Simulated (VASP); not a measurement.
A run of VASP 6.6.1:

Contents of INCAR:

```
PREC = Accurate
ENCUT = 600
EDIFF = 1E-6
ISMEAR = 0
SIGMA = 0.05
LREAL = F
LASPH = T
NELM = 200
ALGO = Normal
ISIF = 2
LWAVE = F
LCHARG = F
ISPIN = 2
MAGMOM = 7.7 -0.03
LORBIT = 11
NUPDOWN = 7.7
LMAXMIX = 6
LDAU = T
LDAUTYPE = 2
LDAUL = 3 -1
LDAUU = 8 0
LDAUJ = 0 0
LDAUPRINT = 1
GGA = PS
NBANDS = 23
GGA_COMPAT = F
```

File KPOINTS:

```
regular mesh
0
Gamma
  6 6 6
```

POSCAR

```
GdO
1.0
    0.0000000000      2.7000000000      2.7000000000
    2.7000000000      0.0000000000      2.7000000000
    2.7000000000      2.7000000000      0.0000000000
Gd O
1 1
Direct
    0.0000000000      0.0000000000      0.0000000000
    0.2500000000      0.2500000000      0.2500000000
```

Potentials or basis: VASP PAW PBE potentials, release 64 (Gd, O).

Run with:

```bash
$ cat potpaw_PBE.64/Gd/POTCAR potpaw_PBE.64/O/POTCAR > POTCAR
$ mpirun -np 1 vasp_std > vasp.out
```

Hardware: 1 thread of Intel(R) Xeon(R) Processor (Emerald Rapids), on a shared host.

Task: Estimate the wall time of this run.

Result: It took 40 s on 1 thread of Intel(R) Xeon(R) Processor (Emerald Rapids), with other jobs on the host, peak memory 0.22 GiB. Counts: scf iterations 17, k points 16.
